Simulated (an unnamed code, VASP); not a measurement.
**SiC in VASP and in the unnamed code**

```
Si C
1.0
     4.30481   -0.00408    0.03816
     0.00408   -4.40868    0.01453
    -0.03816    0.01453   -4.40798
Si C
4 4
Direct
  0.00869 0.99140 0.97263
  0.54679 0.59717 0.07550
  0.46505 0.97997 0.51502
  0.97752 0.43871 0.51142
  0.75237 0.79567 0.80228
  0.26763 0.27068 0.69116
  0.21574 0.74037 0.21076
  0.76621 0.18603 0.22123
```

Change from the starting cell: all atoms moved at random (sigma 0.22 Å a component), cell strained at random (sigma 0.01).

Alike in both runs: task single point; functional PBE; k mesh 6 × 6 × 6; occupations gaussian, width 0.05 eV; no spin polarisation.

|  | VASP | unnamed code |
| --- | --- | --- |
| version | VASP 6.6.1 | unnamed code |
| potentials or method | VASP PAW PBE potentials, release 64 (Si, C) | scalar-relativistic, plane waves, PAW |
| plane-wave cutoff (eV) | 600 | 420 |
| valence electrons in the cell | 32 | 32 |

```csv
,VASP,unnamed code,unnamed code less VASP
gap on the k mesh at the Fermi level (eV),0.02,0.03,+0.003
least direct gap on the mesh (eV),0.11,0.11,-0.002
pressure (GPa),22.2,22.4,+0.24
"traceless stress, the component that is largest in VASP (GPa)",15.19,15.17,-0.022
rms of the force components (eV/Å),4.162,4.166,+0.0036
```

Atom by atom the forces differ by 0.011 eV/Å (rms over components). With one functional, cell and mesh, what is left measures potentials, basis and numerics.

How long it took:

- unnamed code: 27 s of wall time on 2 threads of an Intel Xeon at 2.5 GHz (Skylake/Cascade Lake), started by `dft run input.yaml --threads 2 --pin off --max-ram 5120MiB --backend cpu --events-out ev --progress --plain --runs-dir out`.

Each run was timed once on a host shared with other jobs, which can slow it. A run may also have computed things that aren't shown. The unnamed code was a development build.
